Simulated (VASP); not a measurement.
Rh, 2 atoms in the cell. Symmetry: P6_3/mmc, No. 194, hexagonal system. Conventional cell: a = 2.731 Å, b = 2.731 Å, c = 4.428 Å, α = 90.00°, β = 90.00°, γ = 120.00°. Rh (site symmetry -6m2) has 12 Rh at 2.72 to 2.73 Å within 3.6 Å. This isn't the form of Rh at room conditions, which is fcc.

- Program: VASP 6.6.1
- Task: relaxation of cell and atoms
- Functional: PBEsol
- Potentials or basis: VASP PAW PBE potentials, release 64 (Rh_pv)
- Cutoff: 600 eV
- k mesh: 11 × 11 × 6
- Occupations: fermi-dirac, width 0.05 eV
- Spin: no spin polarisation
- Target pressure: 5 GPa
- Dipole correction: no
- Further INCAR settings: ALGO = Normal; EDIFF = 1e-06; IBRION = 2; EDIFFG = -0.01; NSW = 80; ISIF = 3

Potentials or basis: VASP PAW PBE potentials, release 64 (Rh_pv).

Command:

```sh
$ cat potpaw_PBE.64/Rh_pv/POTCAR > POTCAR
$ mpirun -np 1 vasp_std > vasp.out
```

Hardware: 1 thread of Intel(R) Xeon(R) Platinum 8559C (Emerald Rapids), on a shared host.

**Question.** Estimate the wall time of this run.

**Answer.** Run time: 66 s on 1 thread of Intel(R) Xeon(R) Platinum 8559C (Emerald Rapids) (shared host), peak memory 0.18 GiB. Counts: scf iterations 47, k points 64, ion steps 7.
